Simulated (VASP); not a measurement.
# Y2C (Cm) in VASP: notebook

The runs below take Y2C through electric field gradients, with LDA.

Everything below comes from runs of VASP 6.6.1. Logs are shortened: lines on timing, memory, paths and dates and some standing lists are left out, and cuts for length are marked.

## (1) The cell of the first run

The structure is monoclinic, space group Cm (No. 8). Conventional cell: a = 6.278 Å, b = 3.625 Å, c = 6.343 Å, α = 90.00°, β = 109.26°, γ = 90.00°. Within 3.9 Å of Y (site symmetry m) lie 3 C at 2.49 to 2.74 Å and 12 Y at 3.42 to 3.89 Å. Y (site symmetry m) has 3 C at 2.37 to 2.50 Å within 3.1 Å. C (site symmetry m) has 6 Y at 2.37 to 2.74 Å within 3.1 Å.

## (2) Electric field gradients, LDA (shortest bond scaled by 1.1)

Input file INCAR:

```
PREC = Accurate ; ENCUT = 520
EDIFF = 1E-8 ; ISMEAR = -1
SIGMA = 0.05 ; LREAL = F
LASPH = T ; NELM = 100
ALGO = Normal ; ISIF = 2
LWAVE = F ; LCHARG = F
LEFG = T ; NBANDS = 20
```

Input file KPOINTS:

```
Automatic mesh
0
Gamma
  10 10 10
```

Input file POSCAR:

```
Y2C
1.0
    1.8124150000      1.0463982881      5.9880000000
   -1.8124150000      1.0463982881      5.9880000000
    0.0000000000     -2.0927965763      5.9880000000
Y C
2 1
Direct
    0.2708265000      0.2708265000      0.2208265000
    0.7420700000      0.7420700000      0.7420700000
   -0.0128965000     -0.0128965000      0.0371035000
```

Potentials or basis: VASP PAW LDA potentials, release 64 (Y_sv, C).

Run with:

```
cat potpaw_LDA.64/Y_sv/POTCAR potpaw_LDA.64/C/POTCAR > POTCAR
mpirun -np 1 vasp_std > vasp.out
```

OUTCAR:

```text
PREC = Accurate
   ENCUT = 520
   EDIFF = 1E-8
   ISMEAR = -1
   LREAL = F
   LASPH = T
   NELM = 100
   ISIF = 2

 ion  position               nearest neighbor table
   1  0.271  0.271  0.221-   3 2.49   3 2.49   3 2.74   2 3.42   2 3.51   2 3.51   2 3.81   2 3.81
                             2 3.89
   2  0.742  0.742  0.742-   3 2.37   3 2.50   3 2.50   1 3.42   1 3.51   1 3.51   1 3.81   1 3.81
                             1 3.89
   3  0.987  0.987  0.037-   2 2.37   1 2.49   1 2.49   2 2.50   2 2.50   1 2.74

  LATTYP: Found a trigonal (rhomboedric) cell.
 ALAT       =     6.3431807092
 COS(alpha) =     0.8367207025

  Lattice vectors:

 A1 = (   1.8124150000,   1.0463982881,   5.9880000000)
 A2 = (  -1.8124150000,   1.0463982881,   5.9880000000)
 A3 = (   0.0000000000,  -2.0927965763,   5.9880000000)

Analysis of symmetry for initial positions (statically):
=====================================================================
 Subroutine PRICEL returns:
 Original cell was already a primitive cell.

 Routine SETGRP: Setting up the symmetry group for a
 trigonal (rhombohedral) supercell.

 Subroutine GETGRP returns: Found  2 space group operations
 (whereof  2 operations were pure point group operations)
 out of a pool of 12 trial point group operations.

The static configuration has the point symmetry C_1h.

Analysis of symmetry for dynamics (positions and initial velocities):
=====================================================================
 Subroutine PRICEL returns:
 Original cell was already a primitive cell.

 Routine SETGRP: Setting up the symmetry group for a
 trigonal (rhombohedral) supercell.

 Subroutine GETGRP returns: Found  2 space group operations
 (whereof  2 operations were pure point group operations)
 out of a pool of 12 trial point group operations.

The dynamic configuration has the point symmetry C_1h.

 Subroutine INISYM returns: Found  2 space group operations
 (whereof  2 operations are pure point group operations),
 and found     1 'primitive' translations

----------------------------------------------------------------------------------------

                                     Primitive cell

  volume of cell :      68.1377
[... 122 lines left out ...]
 non-spin polarized calculation
  energy-cutoff  :      520.00
  volume of cell :       68.14
 maximum number of plane-waves:      1853
   NGX = 23   NGY = 23   NGZ = 23

 number of electron      26.0000000 magnetization

 Free energy of the ion-electron system (eV)
  ---------------------------------------------------
  ext. energy  EPLUGINS =         0.00000000
  ---------------------------------------------------
  free energy    TOTEN  =       -24.79883999 eV

  energy without entropy =      -24.77787800  energy(sigma->0) =      -24.78835900

 E-fermi :   3.1229     XC(G=0): -10.1187

 val. band max:        3.1204328929   @ k =   0.2000   0.2000  -0.4000
 cond. band min:       3.1238992681   @ k =  -0.4000   0.3000   0.0000
 fundamental gap:      0.0034663752
 Fermi energy:         3.1228832432

 k-point     1 :       0.0000    0.0000    0.0000
  band No.  band energies     occupation
      1     -38.8056      2.00000
      2     -38.4593      2.00000
      3     -19.1659      2.00000
      4     -18.7681      2.00000
      5     -18.7322      2.00000
      6     -18.5056      2.00000
[... 541 lines left out ...]
     19       8.2010      0.00000
     20       8.4050      0.00000

 [... further k-points ...]
[... 5 lines left out ...]
  --------------------------------------------------------------------------------------
  -------------------------------------------------------------------------------------
  Total       -2.6613703     -2.2285202     -2.3069831      0.0000000     -0.0901535      0.0000000
  in kB      -62.5789360    -52.4009838    -54.2459450      0.0000000     -2.1198511      0.0000000
  external PRESSURE =     -56.4086216 kB  Pullay stress =       0.0000000 kB

 VOLUME and BASIS-vectors are now :
 -----------------------------------------------------------------------------
  energy-cutoff  :      520.00
  volume of cell :       68.14
      direct lattice vectors                 reciprocal lattice vectors
     1.812415000  1.046398288  5.988000000     0.275875007  0.159276509  0.055666889
    -1.812415000  1.046398288  5.988000000    -0.275875007  0.159276509  0.055666889
     0.000000000 -2.092796576  5.988000000     0.000000000 -0.318553019  0.055666889

 POSITION                                       TOTAL-FORCE (eV/Angst)
 -----------------------------------------------------------------------------------
      0.00000      0.10464      4.56573         0.000000     -0.173141      1.283835
      0.00000     -0.00000     13.33055         0.000000     -0.154261     -0.826696
      0.00000      1.98816     12.04373         0.000000      0.327401     -0.457139
 -----------------------------------------------------------------------------------
    total drift:                                0.000000     -0.000009     -0.000013

  FREE ENERGIE OF THE ION-ELECTRON SYSTEM (eV)
  ---------------------------------------------------
  free  energy   TOTEN  =       -24.7988399923 eV

  energy  without entropy=      -24.7778779997  energy(sigma->0) =      -24.78835900

 Electric field gradients (V/A^2)
---------------------------------------------------------------------
 ion       V_xx      V_yy      V_zz      V_xy      V_xz      V_yz
---------------------------------------------------------------------
   1      -6.072    37.012   -30.940    -0.000    -0.000    -9.038
   2      18.413   -19.000     0.587     0.000    -0.000     2.612
   3      -6.719    -0.407     7.127     0.000    -0.000    -1.785
---------------------------------------------------------------------

 Electric field gradients after diagonalization (V/A^2)
 (convention: |V_zz| > |V_xx| > |V_yy|)
----------------------------------------------------------------------
 ion       V_xx      V_yy      V_zz     asymmetry (V_yy - V_xx)/ V_zz
----------------------------------------------------------------------
   1     -32.122    -6.072    38.194       0.682
   2      18.413     0.929   -19.342       0.904
   3      -6.719    -0.809     7.528       0.785
----------------------------------------------------------------------

           NMR quadrupolar parameters

 Cq : quadrupolar parameter    Cq=e*Q*V_zz/h
 eta: asymmetry parameters     (V_yy - V_xx)/ V_zz
 Q  : nuclear electric quadrupole moment in mb (millibarn)
----------------------------------------------------------------------
 ion       Cq(MHz)       eta       Q (mb)
----------------------------------------------------------------------
   1       0.092       0.682       1.000
   2      -0.047       0.904       1.000
   3       0.018       0.785       1.000
----------------------------------------------------------------------
```

OSZICAR:

```text
N       E                     dE             d eps       ncg     rms          rms(c)
DAV:   1     0.107172342432E+03    0.10717E+03   -0.13097E+04 11288   0.124E+03
DAV:   2    -0.203127110109E+02   -0.12749E+03   -0.12396E+03 14116   0.279E+02
DAV:   3    -0.300691297829E+02   -0.97564E+01   -0.96584E+01 18732   0.523E+01
DAV:   4    -0.304912780946E+02   -0.42215E+00   -0.42092E+00 15364   0.102E+01
DAV:   5    -0.305012876403E+02   -0.10010E-01   -0.10007E-01 16412   0.143E+00    0.406E+01
DAV:   6    -0.251503516115E+02    0.53509E+01   -0.45590E+01 13148   0.236E+01    0.350E+01
DAV:   7    -0.248441137170E+02    0.30624E+00   -0.34914E+00 13640   0.766E+00    0.223E+01
DAV:   8    -0.248099536473E+02    0.34160E-01   -0.51638E-01 14220   0.388E+00    0.421E+00
DAV:   9    -0.247996166940E+02    0.10337E-01   -0.93507E-02 14940   0.144E+00    0.101E+00
DAV:  10    -0.247988769843E+02    0.73971E-03   -0.54621E-03 13988   0.450E-01    0.336E-01
DAV:  11    -0.247988496333E+02    0.27351E-04   -0.70551E-04 16592   0.182E-01    0.830E-02
DAV:  12    -0.247988406448E+02    0.89885E-05   -0.12319E-04 16904   0.714E-02    0.278E-02
DAV:  13    -0.247988401181E+02    0.52676E-06   -0.14082E-05 14320   0.211E-02    0.133E-02
DAV:  14    -0.247988399789E+02    0.13919E-06   -0.12114E-06 20020   0.697E-03    0.245E-03
DAV:  15    -0.247988399908E+02   -0.11927E-07   -0.90907E-08 14476   0.193E-03    0.118E-03
DAV:  16    -0.247988399923E+02   -0.14693E-08   -0.18843E-08 10732   0.119E-03
   1 F= -.24798840E+02 E0= -.24788359E+02  d E =-.209620E-01
```

stdout:

```text
POSCAR found type information on POSCAR Y C
 POSCAR found :  2 types and       3 ions
 scaLAPACK will be used
 LDA part: xc-table for (Slater(with rela. corr.)+CA(PZ))
 , standard interpolation
 POSCAR, INCAR and KPOINTS ok, starting setup
 FFT: planning ... GRIDC
 FFT: planning ... GRID_SOFT
 FFT: planning ... GRID
 WAVECAR not read
 entering main loop
ion   1

ion   2

ion   3
```

It took 8.4 min on 1 thread of AMD EPYC 9R45 (Zen 5), shared host; peak memory 0.53 GiB.

Results:

- Free energy: -24.7988 eV
- Pressure: -5.6 GPa
- Largest force: 1.295 eV/Å
- Band gap on the k mesh: zero (bands 13 and 14 overlap by 0.19 eV)
- Largest electric field gradient by atom: Y +38.2, -19.3; C +7.5 V/Å²

Forces on the atoms (eV/Å):
```
Y    0.000 -0.173  1.284
Y    0.000 -0.154 -0.827
C    0.000  0.327 -0.457
```

Stress tensor (GPa, compression positive):
```
-6.26  0.00  0.00
 0.00 -5.24 -0.21
 0.00 -0.21 -5.42
```

Electric field gradients, principal values (V/Å²):
```csv
atom,least,middle,greatest (by size)
1 Y,-6.072,-32.122,38.194
2 Y,0.929,18.413,-19.342
3 C,-0.809,-6.719,7.528
```

Caveat: the cell differs from its parent crystal (shortest bond scaled by 1.1); the cell stands under tension; without QUAD_EFG the Cq values of the log hold for a quadrupole moment of 1 mb, not for the nuclei; forces of over 1 eV/Å act on the atoms, so gaps and moduli don't describe the material at rest.

## (3) Electric field gradients, LDA (shortest bond scaled by 0.88)

Input file INCAR:

```
ALGO     = Normal         # electronic algorithm
EDIFF    = 1E-8           # SCF threshold, eV
ENCUT    = 520            # plane-wave cutoff, eV
ISIF     = 2              # what is computed and relaxed
ISMEAR   = -1             # smearing method
LASPH    = T              # aspherical terms in the spheres
LCHARG   = F              # write CHGCAR
LEFG     = T            
LREAL    = F              # projectors in reciprocal space
LWAVE    = F              # write WAVECAR
NBANDS   = 20             # bands
NELM     = 100            # most SCF steps
PREC     = Accurate       # precision mode
SIGMA    = 0.05           # smearing width, eV
```

Input file KPOINTS:

```
k-points
0
Gamma
  10 10 10
```

Input file POSCAR:

```
Y2C
1.0
    1.8124150000      1.0463982881      5.9880000000
   -1.8124150000      1.0463982881      5.9880000000
    0.0000000000     -2.0927965763      5.9880000000
Y C
2 1
Direct
    0.2424542000      0.2424542000      0.3024542000
    0.7420700000      0.7420700000      0.7420700000
    0.0154758000      0.0154758000     -0.0445242000
```

Potentials or basis: VASP PAW LDA potentials, release 64 (Y_sv, C).

Run with:

```
cat potpaw_LDA.64/Y_sv/POTCAR potpaw_LDA.64/C/POTCAR > POTCAR
mpirun -np 1 vasp_std > vasp.out
```

OUTCAR:

```text
EDIFF = 1E-8
   ENCUT = 520
   ISIF = 2
   ISMEAR = -1
   LASPH = T
   LREAL = F
   NELM = 100
   PREC = Accurate

 ion  position               nearest neighbor table
   1  0.242  0.242  0.302-   3 2.19   3 2.53   3 2.53   2 3.32   2 3.32   2 3.44   2 3.89   2 3.99
                             2 3.99
   2  0.742  0.742  0.742-   3 2.49   3 2.49   3 2.64   1 3.32   1 3.32   1 3.44   1 3.89   1 3.99
                             1 3.99
   3  0.015  0.015  0.955-   1 2.19   2 2.49   2 2.49   1 2.53   1 2.53   2 2.64

  LATTYP: Found a trigonal (rhomboedric) cell.
 ALAT       =     6.3431807092
 COS(alpha) =     0.8367207025

  Lattice vectors:
[... 773 lines left out ...]

 Electric field gradients (V/A^2)
---------------------------------------------------------------------
 ion       V_xx      V_yy      V_zz      V_xy      V_xz      V_yz
---------------------------------------------------------------------
   1      35.662   -43.705     8.043    -0.000    -0.000    28.065
   2      -2.026    27.180   -25.153     0.000    -0.000    -3.252
   3      -0.973    -4.351     5.324    -0.000    -0.000     4.579
---------------------------------------------------------------------

 Electric field gradients after diagonalization (V/A^2)
 (convention: |V_zz| > |V_xx| > |V_yy|)
----------------------------------------------------------------------
 ion       V_xx      V_yy      V_zz     asymmetry (V_yy - V_xx)/ V_zz
----------------------------------------------------------------------
   1      35.662    20.341   -56.003       0.274
   2     -25.355    -2.026    27.381       0.852
   3      -6.175    -0.973     7.148       0.728
----------------------------------------------------------------------

           NMR quadrupolar parameters

 Cq : quadrupolar parameter    Cq=e*Q*V_zz/h
 eta: asymmetry parameters     (V_yy - V_xx)/ V_zz
 Q  : nuclear electric quadrupole moment in mb (millibarn)
----------------------------------------------------------------------
 ion       Cq(MHz)       eta       Q (mb)
----------------------------------------------------------------------
   1      -0.135       0.274       1.000
   2       0.066       0.852       1.000
   3       0.017       0.728       1.000
----------------------------------------------------------------------
```

It took 8.2 min on 1 thread of AMD EPYC 9R45 (Zen 5), shared host; peak memory 0.53 GiB.

Results:

```yaml
Free_energy: -24.7300 eV
Pressure: -2.1 GPa
Largest_force: 1.907 eV/Å
Band_gap_on_the_k_mesh: zero (bands 13 and 14 overlap by 0.36 eV)
Largest_electric_field_gradient_by_atom: Y -56.0, +27.4; C +7.1 V/Å²
```

Forces in eV/Å, atoms in the order of the input:
```
Y    0.000  1.602 -0.883
Y    0.000 -0.129 -0.328
C    0.000 -1.473  1.211
```

Stress tensor (GPa, compression positive):
```
-5.35  0.00  0.00
 0.00 -1.69 -4.46
 0.00 -4.46  0.64
```

Levels at points of the mesh, in eV from the Fermi level:
```tsv
k point	band 11	band 12	band 13	band 14	band 15	band 16
(0.00, 0.00, 0.00)	-1.88	-1.52	-1.48	1.82	1.93	2.23
(0.50, 0.00, 0.00)	-1.65	-1.31	-0.15	-0.05	0.83	3.51
(0.00, 0.00, 0.50)	-1.34	-1.18	-0.35	-0.04	0.71	3.32
(0.50, 0.50, 0.00)	-1.28	-1.22	-0.52	-0.02	1.40	3.40
(0.50, 0.00, 0.50)	-1.63	-1.34	-0.37	-0.04	1.44	3.71
(0.50, 0.50, 0.50)	-1.52	-1.46	-0.67	1.10	2.05	2.21
```

Electric field gradients, principal values (V/Å²):
```csv
atom,least,middle,greatest (by size)
1 Y,20.341,35.662,-56.003
2 Y,-2.026,-25.355,27.381
3 C,-0.973,-6.175,7.148
```

Caveat: the cell differs from its parent crystal (shortest bond scaled by 0.88); without QUAD_EFG the Cq values of the log hold for a quadrupole moment of 1 mb, not for the nuclei; forces of over 1 eV/Å act on the atoms, so gaps and moduli don't describe the material at rest.
